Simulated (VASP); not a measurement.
# B5Ru3 (P4/mmm) in VASP: a series of runs

The runs below take B5Ru3 through single point, with PBE.

Everything below comes from runs of VASP 6.6.1. Logs are shortened: lines on timing, memory, paths and dates and some standing lists are left out, and cuts for length are marked.

## Step 1: The cell of the first run

The structure is tetragonal, space group P4/mmm (No. 123). The conventional cell has a = 2.750 Å, b = 2.750 Å, c = 9.554 Å, α = 90.00°, β = 90.00°, γ = 90.00°. Within 2.4 Å of B (site symmetry 4mm) lie 5 B at 1.79 to 2.14 Å and 4 Ru at 2.24 Å. Within 3.0 Å of B (site symmetry 4mm) lie 8 Ru at 2.27 to 2.51 Å and 6 B at 2.36 to 2.75 Å. Within 2.8 Å of B (site symmetry 4/mmm) lie 2 Ru at 2.01 Å and 12 B at 2.14 to 2.75 Å. Ru (site symmetry 4mm) has 9 B at 2.01 to 2.51 Å and 5 Ru at 2.75 to 2.77 Å within 2.8 Å. Within 3.0 Å of Ru (site symmetry 4/mmm) lie 8 B at 2.27 Å and 6 Ru at 2.75 to 2.77 Å.

The cell was generated, and may not be a known phase.

## Step 2: Single point, PBE

INCAR

```
ALGO = Normal
EDIFF = 1E-6
ENCUT = 500
GGA = PE
GGA_COMPAT = False
ISIF = 2
ISMEAR = 0
LASPH = True
LCHARG = True
LELF = True
LREAL = False
LVHAR = True
LWAVE = False
NBANDS = 38
NELM = 120
PREC = Accurate
SIGMA = 0.2
```

KPOINTS

```
k-points
0
Gamma
  6 6 2
```

POSCAR

```
B5Ru3
1.0
    2.7501991860      0.0000000000      0.0000000000
    0.0000000000      2.7501991860      0.0000000000
    0.0000000000      0.0000000000      9.5542476699
B Ru
5 3
Direct
    0.0000000000      0.0000000000      0.9063240211
    0.0000000000      0.0000000000      0.0936759789
    0.0000000000      0.0000000000      0.3764548968
    0.0000000000      0.0000000000      0.6235451032
    0.5000000000      0.5000000000      0.0000000000
    0.5000000000      0.5000000000      0.2104287659
    0.5000000000      0.5000000000      0.5000000000
    0.5000000000      0.5000000000      0.7895712341
```

Potentials or basis: VASP PAW PBE potentials, release 64 (B, Ru_pv).

The run is started by

```console
> cat potpaw_PBE.64/B/POTCAR potpaw_PBE.64/Ru_pv/POTCAR > POTCAR
> mpirun -np 1 vasp_std > vasp.out
```

OUTCAR:

```text
EDIFF = 1E-6
   ENCUT = 500
   GGA = PE
   ISIF = 2
   ISMEAR = 0
   LASPH = True
   LREAL = False
   NELM = 120
   PREC = Accurate

 ion  position               nearest neighbor table
   1  0.000  0.000  0.906-   2 1.79   5 2.14   5 2.14   5 2.14   5 2.14   8 2.24   8 2.24   8 2.24
                             8 2.24
   2  0.000  0.000  0.094-   1 1.79   5 2.14   5 2.14   5 2.14   5 2.14   6 2.24   6 2.24   6 2.24
                             6 2.24
   3  0.000  0.000  0.376-   7 2.27   7 2.27   7 2.27   7 2.27   6 2.51   6 2.51   6 2.51   6 2.51

   4  0.000  0.000  0.624-   7 2.27   7 2.27   7 2.27   7 2.27   8 2.51   8 2.51   8 2.51   8 2.51

   5  0.500  0.500  0.000-   6 2.01   8 2.01   1 2.14   2 2.14   1 2.14   2 2.14   1 2.14   2 2.14
                             1 2.14   2 2.14
   6  0.500  0.500  0.210-   5 2.01   2 2.24   2 2.24   2 2.24   2 2.24   3 2.51   3 2.51   3 2.51
                             3 2.51   7 2.77
   7  0.500  0.500  0.500-   3 2.27   4 2.27   3 2.27   4 2.27   3 2.27   4 2.27   3 2.27   4 2.27
                             6 2.77   8 2.77
   8  0.500  0.500  0.790-   5 2.01   1 2.24   1 2.24   1 2.24   1 2.24   4 2.51   4 2.51   4 2.51
                             4 2.51   7 2.77

  LATTYP: Found a simple tetragonal cell.
 ALAT       =     2.7501991860
 C/A-ratio  =     3.4740202523

  Lattice vectors:

 A1 = (   2.7501991860,   0.0000000000,   0.0000000000)
 A2 = (   0.0000000000,   2.7501991860,   0.0000000000)
 A3 = (   0.0000000000,   0.0000000000,   9.5542476699)

Analysis of symmetry for initial positions (statically):
=====================================================================
 Subroutine PRICEL returns:
 Original cell was already a primitive cell.

 Routine SETGRP: Setting up the symmetry group for a
 simple tetragonal supercell.

 Subroutine GETGRP returns: Found 16 space group operations
 (whereof 16 operations were pure point group operations)
 out of a pool of 16 trial point group operations.

The static configuration has the point symmetry D_4h.

Analysis of symmetry for dynamics (positions and initial velocities):
=====================================================================
 Subroutine PRICEL returns:
 Original cell was already a primitive cell.

 Routine SETGRP: Setting up the symmetry group for a
 simple tetragonal supercell.

 Subroutine GETGRP returns: Found 16 space group operations
 (whereof 16 operations were pure point group operations)
 out of a pool of 16 trial point group operations.

[... 113 lines left out ...]
   ISIF   =      2    stress and relaxation
   ISYM   =      2    0-nonsym 1-usesym 2-fastsym
   POTIM  = 0.5000    time-step for ionic-motion
   TEBEG  =    0.0;   TEEND  =   0.0 temperature during run
   PSTRESS=    0.0 pullay stress
   NELECT =      57.0000    total number of electrons
   NUPDOWN=      -1.0000    fix difference up-down
   EMIN   =  10.00;   EMAX   =-10.00  energy-range for DOS
   EFERMI =   0.00;   METHOD = LEGACY
   ISMEAR =     0;   SIGMA  =   0.20  broadening in eV -4-tet -1-fermi 0-gaus
   EFERMI_NEDOS =   21; number of points for ismear=-14 and -15
   IALGO  =     38    algorithm
   IMIX   =      4    mixing-type and parameters
     AMIX     =   0.40;   BMIX     =  1.00
     AMIX_MAG =   1.60;   BMIX_MAG =  1.00
  volume/ion in A,a.u.               =       9.03        60.96
  Fermi-wavevector in a.u.,A,eV,Ry     =   1.512603  2.858405 31.129677  2.287967
  Thomas-Fermi vector in A             =   2.622505
   LORBIT       =      0    0 simple, 1 ext, 2 COOP (PROOUT), +10 PAW based schemes
   GGA     = PE    functional components
   LHFCALC =     F    Hartree Fock is set to
   AEXX    =    0.0000 exact exchange contribution
   IVDW    =     0    specifies the selected vdW correction
   LEPSILON=     F    determine dielectric tensor
   LRPA    =     F    only Hartree local field effects (RPA)
 non-spin polarized calculation
 Gauss-broadening in eV      SIGMA  =   0.20
  energy-cutoff  :      500.00
  volume of cell :       72.26
 maximum number of plane-waves:      1852
   NGX = 11   NGY = 11   NGZ = 35

 number of electron      56.9999999 magnetization

 Free energy of the ion-electron system (eV)
  ---------------------------------------------------
  ext. energy  EPLUGINS =         0.00000000
  ---------------------------------------------------
  free energy    TOTEN  =       -60.30188589 eV

  energy without entropy =      -60.27189796  energy(sigma->0) =      -60.28689193

 E-fermi :  11.1784     XC(G=0): -13.4749

 val. band max:       11.0523732585   @ k =   0.0000   0.0000   0.5000
 cond. band min:      11.1880462425   @ k =   0.0000   0.0000   0.0000
 fundamental gap:      0.1356729840
 Fermi energy:        11.1783729233

 k-point     1 :       0.0000    0.0000    0.0000
  band No.  band energies     occupation
      1     -32.1229      2.00000
      2     -32.0674      2.00000
      3     -31.6452      2.00000
      4     -31.6452      2.00000
      5     -31.6413      2.00000
      6     -31.6413      2.00000
[... 809 lines left out ...]
     37      16.0241      0.00000
     38      16.1984      0.00000

------------------------ aborting loop because EDIFF is reached ----------------------------------------

  FORCE on cell =-STRESS in cart. coord.  units (eV):
  Direction    XX          YY          ZZ          XY          YZ          ZX
  --------------------------------------------------------------------------------------
  -------------------------------------------------------------------------------------
  Total       -0.0322582     -0.0322582      0.3713799      0.0000000      0.0000000     -0.0000000
  in kB       -0.7151976     -0.7151976      8.2338726      0.0000000      0.0000000     -0.0000000
  external PRESSURE =       2.2678258 kB  Pullay stress =       0.0000000 kB

 VOLUME and BASIS-vectors are now :
 -----------------------------------------------------------------------------
  energy-cutoff  :      500.00
  volume of cell :       72.26
      direct lattice vectors                 reciprocal lattice vectors
     2.750199186  0.000000000  0.000000000     0.363610027  0.000000000  0.000000000
     0.000000000  2.750199186  0.000000000     0.000000000  0.363610027  0.000000000
     0.000000000  0.000000000  9.554247670     0.000000000  0.000000000  0.104665489

 POSITION                                       TOTAL-FORCE (eV/Angst)
 -----------------------------------------------------------------------------------
      0.00000      0.00000      8.65924         0.000000     -0.000000     -0.009562
      0.00000      0.00000      0.89500         0.000000      0.000000      0.009562
      0.00000      0.00000      3.59674        -0.000000      0.000000      0.009882
      0.00000      0.00000      5.95750         0.000000      0.000000     -0.009882
      1.37510      1.37510      0.00000         0.000000      0.000000      0.000000
      1.37510      1.37510      2.01049        -0.000000      0.000000      0.054011
      1.37510      1.37510      4.77712         0.000000      0.000000      0.000000
      1.37510      1.37510      7.54376         0.000000     -0.000000     -0.054011
 -----------------------------------------------------------------------------------
    total drift:                               -0.000000     -0.000000      0.000000

  FREE ENERGIE OF THE ION-ELECTRON SYSTEM (eV)
  ---------------------------------------------------
  free  energy   TOTEN  =       -60.3018858948 eV

  energy  without entropy=      -60.2718979643  energy(sigma->0) =      -60.28689193
```

It took 35 s on 1 thread of Intel Xeon 8481C, shared host; peak memory 0.19 GiB.

What came out:

```yaml
Free_energy: -60.3019 eV
Pressure: 0.2 GPa
Largest_force: 0.054 eV/Å
Band_gap_on_the_k_mesh: zero (an odd number of electrons rules out a gap without spin polarisation)
```

Forces in eV/Å, atoms in the order of the input:
```
B    0.000  0.000 -0.010
B    0.000  0.000  0.010
B    0.000  0.000  0.010
B    0.000  0.000 -0.010
B    0.000  0.000  0.000
Ru   0.000  0.000  0.054
Ru   0.000  0.000  0.000
Ru   0.000  0.000 -0.054
```

Caveat: the k points lie up to 0.38 Å⁻¹ apart, too coarse for converged energies and pressures of a metal; an odd number of electrons without spin polarisation forces a metal; a magnetic or distorted state may lie lower.

## Step 3: Single point, PBE

This run uses another cell than the first one, of 9.16 Å³/atom.

INCAR

```
SYSTEM = B5Ru3
PREC     = Accurate       ! precision mode
ENCUT    = 500            ! plane-wave cutoff, eV
EDIFF    = 1E-6           ! SCF threshold, eV
ISMEAR   = 0              ! smearing method
SIGMA    = 0.2            ! smearing width, eV
LREAL    = .False.        ! projectors in reciprocal space
LASPH    = .True.         ! aspherical terms in the spheres
NELM     = 120            ! most SCF steps
ALGO     = Normal         ! electronic algorithm
ISIF     = 2              ! what is computed and relaxed
LWAVE    = .False.        ! write WAVECAR
LCHARG   = .True.         ! write CHGCAR
GGA      = PE             ! functional
LELF     = .True.         ! ELF
LVHAR    = .True.       
NBANDS   = 38             ! bands
GGA_COMPAT= .False.
```

KPOINTS

```
regular mesh
0
Gamma
  5 5 3
  0 0 0
```

POSCAR

```
B5Ru3
1.0
    3.7678632384      0.0000000000      0.0000000000
    0.0000000000      3.7678632384      0.0000000000
    0.0000000000      0.0000000000      5.1610568314
B Ru
5 3
Direct
    0.0000000000      0.5000000000      0.2489410308
    0.0000000000      0.5000000000      0.7510589692
    0.5000000000      0.0000000000      0.2489410308
    0.5000000000      0.0000000000      0.7510589692
    0.0000000000      0.0000000000      0.0000000000
    0.0000000000      0.0000000000      0.5000000000
    0.5000000000      0.5000000000      0.0000000000
    0.5000000000      0.5000000000      0.5000000000
```

Potentials or basis: VASP PAW PBE potentials, release 64 (B, Ru_pv).

The run is started by

```console
> cat potpaw_PBE.64/B/POTCAR potpaw_PBE.64/Ru_pv/POTCAR > POTCAR
> mpirun -np 1 vasp_std > vasp.out
```

OUTCAR:

```text
SYSTEM = B5Ru3
   PREC = Accurate
   ENCUT = 500
   EDIFF = 1E-6
   ISMEAR = 0
   LREAL = .False.
   LASPH = .True.
   NELM = 120
   ISIF = 2
   GGA = PE

 ion  position               nearest neighbor table
   1  0.000  0.500  0.249-   7 2.28   7 2.28   8 2.29   6 2.29   6 2.29   8 2.29
   2  0.000  0.500  0.751-   7 2.28   7 2.28   8 2.29   6 2.29   6 2.29   8 2.29
   3  0.500  0.000  0.249-   7 2.28   7 2.28   8 2.29   6 2.29   8 2.29   6 2.29
   4  0.500  0.000  0.751-   7 2.28   7 2.28   8 2.29   6 2.29   8 2.29   6 2.29
   5  0.000  0.000  0.000-   6 2.58   6 2.58   7 2.66   7 2.66   7 2.66   7 2.66
[... 697 lines left out ...]
  in kB        1.0620378      1.0620378      0.7153039      0.0000000     -0.0000000      0.0000000
  external PRESSURE =       0.9464598 kB  Pullay stress =       0.0000000 kB

 VOLUME and BASIS-vectors are now :
 -----------------------------------------------------------------------------
  energy-cutoff  :      500.00
  volume of cell :       73.27
      direct lattice vectors                 reciprocal lattice vectors
     3.767863238  0.000000000  0.000000000     0.265402414  0.000000000  0.000000000
     0.000000000  3.767863238  0.000000000     0.000000000  0.265402414  0.000000000
     0.000000000  0.000000000  5.161056831     0.000000000  0.000000000  0.193758765

 POSITION                                       TOTAL-FORCE (eV/Angst)
 -----------------------------------------------------------------------------------
      0.00000      1.88393      1.28480        -0.000000      0.000000     -0.007666
      0.00000      1.88393      3.87626         0.000000      0.000000      0.007666
      1.88393      0.00000      1.28480        -0.000000      0.000000     -0.007666
      1.88393      0.00000      3.87626        -0.000000     -0.000000      0.007666
      0.00000      0.00000      0.00000        -0.000000      0.000000     -0.000000
      0.00000      0.00000      2.58053        -0.000000      0.000000     -0.000000
      1.88393      1.88393      0.00000        -0.000000      0.000000     -0.000000
      1.88393      1.88393      2.58053        -0.000000      0.000000     -0.000000
 -----------------------------------------------------------------------------------
    total drift:                                0.000000      0.000000      0.000000

  FREE ENERGIE OF THE ION-ELECTRON SYSTEM (eV)
  ---------------------------------------------------
  free  energy   TOTEN  =       -56.9579196785 eV

  energy  without entropy=      -56.9209627182  energy(sigma->0) =      -56.93944120
```

OSZICAR:

```text
N       E                     dE             d eps       ncg     rms          rms(c)
DAV:   1     0.549003564846E+03    0.54900E+03   -0.31847E+04   912   0.152E+03
DAV:   2    -0.368140065026E+02   -0.58582E+03   -0.56909E+03   984   0.455E+02
DAV:   3    -0.608216731007E+02   -0.24008E+02   -0.23337E+02  1144   0.871E+01
DAV:   4    -0.612481366025E+02   -0.42646E+00   -0.42455E+00  1040   0.109E+01
DAV:   5    -0.612592562634E+02   -0.11120E-01   -0.11114E-01  1152   0.159E+00    0.387E+01
DAV:   6    -0.590682914810E+02    0.21910E+01   -0.49490E+01  1098   0.388E+01    0.113E+01
DAV:   7    -0.570791663808E+02    0.19891E+01   -0.13622E+01  1068   0.234E+01    0.997E+00
DAV:   8    -0.570299672916E+02    0.49199E-01   -0.10912E+00  1084   0.795E+00    0.402E+00
DAV:   9    -0.569713949938E+02    0.58572E-01   -0.41183E-01  1100   0.559E+00    0.181E+00
DAV:  10    -0.569599812467E+02    0.11414E-01   -0.88254E-02  1138   0.241E+00    0.388E-01
DAV:  11    -0.569579780814E+02    0.20032E-02   -0.12033E-02  1134   0.940E-01    0.165E-01
DAV:  12    -0.569579432864E+02    0.34795E-04   -0.11161E-03  1090   0.237E-01    0.457E-02
DAV:  13    -0.569579217690E+02    0.21517E-04   -0.82310E-05  1110   0.749E-02    0.126E-02
DAV:  14    -0.569579199041E+02    0.18650E-05   -0.96902E-06  1118   0.218E-02    0.355E-03
DAV:  15    -0.569579196785E+02    0.22558E-06   -0.45005E-07   606   0.586E-03
   1 F= -.56957920E+02 E0= -.56939441E+02  d E =-.369570E-01
```

Wall time 54 s (1 thread of AMD EPYC (Zen 3), shared host); peak memory 0.15 GiB.

Results:

```yaml
Free_energy: -56.9579 eV
Pressure: 0.1 GPa
Largest_force: 0.008 eV/Å
Band_gap_on_the_k_mesh: zero (an odd number of electrons rules out a gap without spin polarisation)
```

Forces in eV/Å, atoms in the order of the input:
```
B    0.000  0.000 -0.008
B    0.000  0.000  0.008
B    0.000  0.000 -0.008
B    0.000  0.000  0.008
B    0.000  0.000  0.000
Ru   0.000  0.000  0.000
Ru   0.000  0.000  0.000
Ru   0.000  0.000  0.000
```

Levels at points of the mesh, in eV from the Fermi level:
```
           k point  band 26  band 27  band 28  band 29  band 30  band 31
(0.00, 0.00, 0.00)    -0.52    -0.52     0.19     1.11     1.11     1.13
```

Caveat: the k points lie up to 0.41 Å⁻¹ apart, too coarse for converged energies and pressures of a metal; an odd number of electrons without spin polarisation forces a metal; a magnetic or distorted state may lie lower.

The gap in the log of VASP goes by the Fermi energy; the results here count the filled bands.